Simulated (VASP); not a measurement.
# Nb (P6_3/mmc) in VASP: a series of runs, part 2 of 2

VASP 6.6.1. The steps go on from the part before.

### 3 Single point, PBE, collinear spin (17.93 Å³/atom)

This run uses another cell than the first one, of 17.93 Å³/atom.

Contents of INCAR:

```
SYSTEM = Nb
PREC = Accurate ; ENCUT = 520
EDIFF = 1E-6 ; ISMEAR = -1
SIGMA = 0.05 ; LREAL = .False.
LASPH = .True. ; NELM = 150
ALGO = Normal ; ISIF = 2
LWAVE = .False. ; LCHARG = .True.
ISPIN = 2 ; MAGMOM = 1 1
LORBIT = 11 ; LMAXMIX = 4
GGA = PE ; LELF = .True.
LVHAR = .True. ; NBANDS = 24
```

Contents of KPOINTS:

```
regular mesh
0
Gamma
  21 21 10
  0 0 0
```

Contents of POSCAR:

```
Nb
1.0
    2.8319312350      0.0000000000      0.0000000000
   -1.4159656175      2.4525243913      0.0000000000
    0.0000000000      0.0000000000      5.1644204576
Nb
2
Direct
    0.3333333333      0.6666666667      0.2500000000
    0.6666666667      0.3333333333      0.7500000000
```

Potentials or basis: VASP PAW PBE potentials, release 64 (Nb_sv).

Started as:

```console
> cat potpaw_PBE.64/Nb_sv/POTCAR > POTCAR
> mpirun -np 1 vasp_std > vasp.out
```

OUTCAR:

```text
SYSTEM = Nb
   PREC = Accurate
   ENCUT = 520
   EDIFF = 1E-6
   ISMEAR = -1
   LREAL = .False.
   LASPH = .True.
   NELM = 150
   ISIF = 2
   ISPIN = 2
   LORBIT = 11
   GGA = PE

 ion  position               nearest neighbor table
   1  0.333  0.667  0.250-
   2  0.667  0.333  0.750-

  LATTYP: Found a hexagonal cell.
 ALAT       =     2.8319312350
 C/A-ratio  =     1.8236390749

  Lattice vectors:

 A1 = (   2.8319312350,   0.0000000000,   0.0000000000)
 A2 = (  -1.4159656175,   2.4525243913,   0.0000000000)
 A3 = (   0.0000000000,   0.0000000000,   5.1644204576)

Analysis of symmetry for initial positions (statically):
=====================================================================
 Subroutine PRICEL returns:
 Original cell was already a primitive cell.

 Routine SETGRP: Setting up the symmetry group for a
 hexagonal supercell.

 Subroutine GETGRP returns: Found 24 space group operations
 (whereof 12 operations were pure point group operations)
 out of a pool of 24 trial point group operations.

The static configuration has the point symmetry D_3d.
[... 1487 lines left out ...]
     24      27.4239      0.00000

 [... further k-points ...]

------------------------ aborting loop because EDIFF is reached ----------------------------------------

  FORCE on cell =-STRESS in cart. coord.  units (eV):
  Direction    XX          YY          ZZ          XY          YZ          ZX
  --------------------------------------------------------------------------------------
  -------------------------------------------------------------------------------------
  Total        1.5256555      1.5256555      1.4418783      0.0000000      0.0000000      0.0000000
  in kB       68.1474233     68.1474233     64.4052908      0.0000000      0.0000000      0.0000000
  external PRESSURE =      66.9000458 kB  Pullay stress =       0.0000000 kB

 VOLUME and BASIS-vectors are now :
 -----------------------------------------------------------------------------
  energy-cutoff  :      520.00
  volume of cell :       35.87
      direct lattice vectors                 reciprocal lattice vectors
     2.831931235  0.000000000  0.000000000     0.353115919  0.203871571  0.000000000
    -1.415965617  2.452524391  0.000000000     0.000000000  0.407743142  0.000000000
     0.000000000  0.000000000  5.164420458     0.000000000  0.000000000  0.193632569

 POSITION                                       TOTAL-FORCE (eV/Angst)
 -----------------------------------------------------------------------------------
     -0.00000      1.63502      1.29111        -0.000000     -0.000000      0.000000
      1.41597      0.81751      3.87332         0.000000      0.000000      0.000000
 -----------------------------------------------------------------------------------
    total drift:                               -0.000000      0.000000     -0.000000

  FREE ENERGIE OF THE ION-ELECTRON SYSTEM (eV)
  ---------------------------------------------------
  free  energy   TOTEN  =       -19.8259275123 eV

  energy  without entropy=      -19.8027201280  energy(sigma->0) =      -19.81432382

 total charge

# of ion       s       p       d       tot
------------------------------------------
    1        2.231   5.999   2.520  10.749
    2        2.231   5.999   2.520  10.749
--------------------------------------------------
tot          4.461  11.998   5.039  21.498

 magnetization (x)

# of ion       s       p       d       tot
------------------------------------------
    1        0.000   0.000   0.000   0.000
    2        0.000   0.000   0.000   0.000
--------------------------------------------------
tot          0.000   0.000   0.000   0.000
```

OSZICAR:

```text
N       E                     dE             d eps       ncg     rms          rms(c)
DAV:   1     0.300334901470E+03    0.30033E+03   -0.14385E+04 27704   0.115E+03
DAV:   2     0.201919226324E+01   -0.29832E+03   -0.28795E+03 29352   0.455E+02
DAV:   3    -0.194383227439E+02   -0.21458E+02   -0.20773E+02 52344   0.906E+01
DAV:   4    -0.203213998414E+02   -0.88308E+00   -0.87325E+00 36040   0.163E+01
DAV:   5    -0.203508440424E+02   -0.29444E-01   -0.29425E-01 43992   0.310E+00    0.112E+01
DAV:   6    -0.198258795131E+02    0.52496E+00   -0.11309E+00 41456   0.938E+00    0.396E+00
DAV:   7    -0.198030135037E+02    0.22866E-01   -0.38781E-01 44264   0.492E+00    0.240E+00
DAV:   8    -0.198179950192E+02   -0.14982E-01   -0.34685E-02 43624   0.145E+00    0.120E+00
DAV:   9    -0.198231839444E+02   -0.51889E-02   -0.62207E-03 41424   0.680E-01    0.666E-01
DAV:  10    -0.198258728933E+02   -0.26889E-02   -0.57046E-03 33520   0.730E-01    0.653E-02
DAV:  11    -0.198259183498E+02   -0.45456E-04   -0.52475E-04 41672   0.153E-01    0.426E-02
DAV:  12    -0.198259303489E+02   -0.11999E-04   -0.29643E-05 39576   0.498E-02    0.120E-02
DAV:  13    -0.198259289291E+02    0.14198E-05   -0.23867E-06 31424   0.147E-02    0.485E-03
DAV:  14    -0.198259275131E+02    0.14161E-05   -0.33948E-07 21024   0.634E-03    0.298E-03
DAV:  15    -0.198259275123E+02    0.78671E-09   -0.15709E-07 19864   0.374E-03
   1 F= -.19825928E+02 E0= -.19814324E+02  d E =-.232074E-01  mag=     0.0001
```

stdout:

```text
POSCAR found type information on POSCAR Nb
 POSCAR found :  1 types and       2 ions
 scaLAPACK will be used
 LDA part: xc-table for (Slater+PW92), standard interpolation
 POSCAR, INCAR and KPOINTS ok, starting setup
 FFT: planning ... GRIDC
 FFT: planning ... GRID_SOFT
 FFT: planning ... GRID
 WAVECAR not read
 entering main loop
```

Run time: 7.5 min. Hardware: 1 thread of Intel Xeon Platinum 8375C at 2.90GHz (Ice Lake), shared host; peak memory 0.43 GiB.

What came out:

```
Free energy                                           : -19.8259 eV
Pressure                                              : 6.7 GPa
Band gap on the k mesh                                : zero (filled and empty bands overlap)
Net moment                                            : 0.00 μB per cell
Valence electrons inside the program's atomic spheres : Nb 10.75
```

Caveat: the cell stands under pressure.
